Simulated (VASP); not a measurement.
# Ir3O in VASP: relaxation of the atoms with PBE

Aim: the relaxation of the atoms of Ir3O with PBE.

Program: VASP 6.6.1. These are calculated values, not measurements. Logs are shortened: lines on timing, memory, paths and dates and some standing lists are left out, and cuts for length are marked.

## 1. The cell of the first run

The cell holds a slab with vacuum, 4 atoms: a = 2.737 Å, b = 2.737 Å, c = 19.188 Å, α = 90.00°, β = 90.00°, γ = 90.00°.

## 2. Relaxation of the atoms, PBE

INCAR

```
SYSTEM = Ir3O
PREC = Accurate
ENCUT = 520
EDIFF = 1E-6
ISMEAR = 0
SIGMA = 0.1
LREAL = .False.
LASPH = .True.
NELM = 100
ALGO = Normal
ISIF = 2
LWAVE = .False.
LCHARG = .False.
LDIPOL = .True.
IDIPOL = 3
DIPOL = 0.5 0.5 0.345
GGA = PE
IBRION = 2
NSW = 36
EDIFFG = -0.025
```

KPOINTS

```
Automatic mesh
0
Gamma
  10 10 1
  0 0 0
```

POSCAR

```
Ir3O
1.0
    2.7367600872      0.0000000000      0.0000000000
    0.0000000000      2.7367600872      0.0000000000
    0.0000000000      0.0000000000     19.1883373425
Ir O
3 1
Selective dynamics
Direct
    0.5000000000      0.5000000000      0.2084599582  F F F
    0.0000000000      0.0000000000      0.3045662601  F F F
    0.5000000000      0.5000000000      0.4006776202  F F F
    0.5000000000      1.0000000000      0.4652103932  F F T
```

Potentials or basis: VASP PAW PBE potentials, release 64 (Ir, O).

Command:

```sh
$ cat potpaw_PBE.64/Ir/POTCAR potpaw_PBE.64/O/POTCAR > POTCAR
$ mpirun -np 1 vasp_std > vasp.out
```

OUTCAR:

```text
SYSTEM = Ir3O
   PREC = Accurate
   ENCUT = 520
   EDIFF = 1E-6
   ISMEAR = 0
   LREAL = .False.
   LASPH = .True.
   NELM = 100
   ISIF = 2
   GGA = PE
   IBRION = 2
   NSW = 36
   EDIFFG = -0.025

 ion  position               nearest neighbor table
   1  0.500  0.500  0.208-   2 2.67   2 2.67   2 2.67   2 2.67
   2  0.000  0.000  0.305-   1 2.67   1 2.67   1 2.67   1 2.67   3 2.67   3 2.67   3 2.67   3 2.67

   3  0.500  0.500  0.401-   4 1.85   4 1.85   2 2.67   2 2.67   2 2.67   2 2.67
   4  0.500  0.000  0.465-   3 1.85   3 1.85

  LATTYP: Found a simple tetragonal cell.
 ALAT       =     2.7367600872
 C/A-ratio  =     7.0113333764

  Lattice vectors:

 A1 = (   2.7367600872,   0.0000000000,   0.0000000000)
 A2 = (   0.0000000000,   2.7367600872,   0.0000000000)
 A3 = (   0.0000000000,   0.0000000000,  19.1883373425)

Analysis of symmetry for initial positions (statically):
=====================================================================
 Subroutine PRICEL returns:
 Original cell was already a primitive cell.

 Routine SETGRP: Setting up the symmetry group for a
 simple tetragonal supercell.

 Subroutine GETGRP returns: Found  4 space group operations
 (whereof  4 operations were pure point group operations)
 out of a pool of 16 trial point group operations.

The static configuration has the point symmetry C_2v.

Analysis of symmetry for dynamics (positions and initial velocities):
=====================================================================
 Subroutine PRICEL returns:
 Original cell was already a primitive cell.

 Routine SETGRP: Setting up the symmetry group for a
 simple tetragonal supercell.

 Subroutine GETGRP returns: Found  4 space group operations
 (whereof  4 operations were pure point group operations)
 out of a pool of 16 trial point group operations.

The dynamic configuration has the point symmetry C_2v.

Analysis of constrained symmetry for selective dynamics:
=====================================================================
 Subroutine PRICEL returns:
 Original cell was already a primitive cell.

 Routine SETGRP: Setting up the symmetry group for a
 simple tetragonal supercell.
[... 118 lines left out ...]
   TEBEG  =    0.0;   TEEND  =   0.0 temperature during run
   PSTRESS=    0.0 pullay stress
   NELECT =      33.0000    total number of electrons
   NUPDOWN=      -1.0000    fix difference up-down
   EMIN   =  10.00;   EMAX   =-10.00  energy-range for DOS
   EFERMI =   0.00;   METHOD = LEGACY
   ISMEAR =     0;   SIGMA  =   0.10  broadening in eV -4-tet -1-fermi 0-gaus
   EFERMI_NEDOS =   21; number of points for ismear=-14 and -15
   IALGO  =     38    algorithm
   IMIX   =      4    mixing-type and parameters
     AMIX     =   0.40;   BMIX     =  1.00
     AMIX_MAG =   1.60;   BMIX_MAG =  1.00
  volume/ion in A,a.u.               =      35.93       242.46
  Fermi-wavevector in a.u.,A,eV,Ry     =   1.002480  1.894413 13.673405  1.004967
  Thomas-Fermi vector in A             =   2.134970
   LORBIT       =      0    0 simple, 1 ext, 2 COOP (PROOUT), +10 PAW based schemes
   GGA     = PE    functional components
   LHFCALC =     F    Hartree Fock is set to
   AEXX    =    0.0000 exact exchange contribution
   IVDW    =     0    specifies the selected vdW correction
   LEPSILON=     F    determine dielectric tensor
   LRPA    =     F    only Hartree local field effects (RPA)
 conjugate gradient relaxation of ions
 non-spin polarized calculation
 Gauss-broadening in eV      SIGMA  =   0.10
  energy-cutoff  :      520.00
  volume of cell :      143.72
 maximum number of plane-waves:      3910
   NGX = 11   NGY = 11   NGZ = 71

 dipolmoment           0.000000      0.000000     -0.153614 electrons x Angstroem

--------------------------------------- Ionic step        1  -------------------------------------------

 number of electron      32.9999992 magnetization

 Free energy of the ion-electron system (eV)
  ---------------------------------------------------
  ext. energy  EPLUGINS =         0.00000000
  ---------------------------------------------------
  free energy    TOTEN  =       -29.96407343 eV

  energy without entropy =      -29.94063859  energy(sigma->0) =      -29.95235601

------------------------ aborting loop because EDIFF is reached ----------------------------------------

  FORCE on cell =-STRESS in cart. coord.  units (eV):
  Direction    XX          YY          ZZ          XY          YZ          ZX
  --------------------------------------------------------------------------------------
  -------------------------------------------------------------------------------------
  Total        1.1130940      5.6896320      9.0224200      0.0000000      0.0000000      0.0000000
  in kB       12.4088528     63.4284294    100.5825916      0.0000000      0.0000000      0.0000000
  external PRESSURE =      58.8066246 kB  Pullay stress =       0.0000000 kB
[... 63 lines left out ...]
--------------------------------------- Ionic step        3  -------------------------------------------

 number of electron      32.9999993 magnetization

 dipolmoment           0.000000      0.000000      0.080232 electrons x Angstroem

 Free energy of the ion-electron system (eV)
  ---------------------------------------------------
  ext. energy  EPLUGINS =         0.00000000
  ---------------------------------------------------
  free energy    TOTEN  =       -30.26113696 eV

  energy without entropy =      -30.23812225  energy(sigma->0) =      -30.24962960

 E-fermi :  -1.0273     XC(G=0):  -5.6492

 val. band max:       -1.0284230005   @ k =   0.0000   0.3000   0.0000
 cond. band min:      -1.0170518078   @ k =   0.0000   0.0000   0.0000
 fundamental gap:      0.0113711927
 Fermi energy:        -1.0273318052

 k-point     1 :       0.0000    0.0000    0.0000
  band No.  band energies     occupation
      1     -20.1682      2.00000
      2     -10.8946      2.00000
      3      -8.9093      2.00000
      4      -8.1419      2.00000
      5      -7.9856      2.00000
      6      -6.8277      2.00000
[... 541 lines left out ...]
     19       0.3165      0.00000
     20       1.3305      0.00000

 [... further k-points ...]

------------------------ aborting loop because EDIFF is reached ----------------------------------------

 vacuum level on the upper side and lower side of the slab       (xc-potential included)         0.922        -0.959

  FORCE on cell =-STRESS in cart. coord.  units (eV):
  Direction    XX          YY          ZZ          XY          YZ          ZX
  --------------------------------------------------------------------------------------
  -------------------------------------------------------------------------------------
  Total        0.7858322     -0.3005884      3.3250960      0.0000000      0.0000000      0.0000000
  in kB        8.7605147     -3.3509812     37.0684115      0.0000000      0.0000000      0.0000000
  external PRESSURE =      14.1593150 kB  Pullay stress =       0.0000000 kB
[... 19 lines left out ...]
  FREE ENERGIE OF THE ION-ELECTRON SYSTEM (eV)
  ---------------------------------------------------
  free  energy   TOTEN  =       -30.2611369591 eV

  energy  without entropy=      -30.2381222498  energy(sigma->0) =      -30.24962960

 reached required accuracy - stopping structural energy minimisation

 vacuum level on the upper side and lower side of the slab         6.402         4.470
```

OSZICAR:

```text
N       E                     dE             d eps       ncg     rms          rms(c)
DAV:   1     0.349906676971E+03    0.34991E+03   -0.13546E+04  1440   0.139E+03
[... 52 lines left out ...]
DAV:   5    -0.303155519122E+02   -0.24603E-01   -0.35485E-02  2300   0.213E+00    0.261E+00
DAV:   6    -0.302647167142E+02    0.50835E-01   -0.16937E-01  2556   0.412E+00    0.531E-01
DAV:   7    -0.302613462984E+02    0.33704E-02   -0.13046E-02  2328   0.136E+00    0.149E-01
DAV:   8    -0.302613269618E+02    0.19337E-04   -0.67880E-04  1612   0.269E-01    0.125E-01
DAV:   9    -0.302612097336E+02    0.11723E-03   -0.12074E-04  2324   0.104E-01    0.846E-02
DAV:  10    -0.302611395242E+02    0.70209E-04   -0.19777E-04  1896   0.137E-01    0.378E-02
DAV:  11    -0.302611362301E+02    0.32941E-05   -0.51009E-05  1756   0.563E-02    0.196E-02
DAV:  12    -0.302611369591E+02   -0.72896E-06   -0.68419E-06  1828   0.235E-02
   3 F= -.30261137E+02 E0= -.30249630E+02  d E =-.297064E+00
```

CONTCAR:

```text
Ir3O
   1.00000000000000
     2.7367600872000000    0.0000000000000000    0.0000000000000000
     0.0000000000000000    2.7367600872000000    0.0000000000000000
     0.0000000000000000    0.0000000000000000   19.1883373424999988
  Ir              O
     3     1
Selective dynamics
Direct
     0.5000000000000000    0.5000000000000000    0.2084599582000024   F   F   F
     0.0000000000000000    0.0000000000000000    0.3045662601000032   F   F   F
     0.5000000000000000    0.5000000000000000    0.4006776201999998   F   F   F
     0.5000000000000000    0.0000000000000000    0.4730140768461668   F   F   T

  0.00000000E+00  0.00000000E+00  0.00000000E+00
  0.00000000E+00  0.00000000E+00  0.00000000E+00
  0.00000000E+00  0.00000000E+00  0.00000000E+00
  0.00000000E+00  0.00000000E+00  0.00000000E+00
```

Wall time 6.2 min (1 thread of Intel Xeon 8481C, shared host); peak memory 0.3 GiB.

What came out:

```yaml
Free_energy: -30.2611 eV
Energy_gained_by_relaxing: 74.3 meV/atom
Ionic_steps: 3
Band_gap_on_the_k_mesh: zero (an odd number of electrons rules out a gap without spin polarisation)
```

The path:
| step | energy change (eV) | largest force on free atoms (eV/Å) | pressure (GPa) |
| --- | --- | --- | --- |
| 1 | 0.0000 | 4.1853 | 5.88 |
| 2 | -0.2660 | 1.1403 | 0.23 |
| 3 | -0.2971 | 0.0182 | 1.42 |

Final structure:
```
CELL_PARAMETERS angstrom
2.73676 0.00000 0.00000
0.00000 2.73676 0.00000
0.00000 0.00000 19.18834
ATOMIC_POSITIONS crystal
Ir 0.50000 0.50000 0.20846
Ir 0.00000 0.00000 0.30457
Ir 0.50000 0.50000 0.40068
O 0.50000 0.00000 0.47301
```

Caveat: spin-orbit coupling is left out, which moves the levels of the heavy elements.
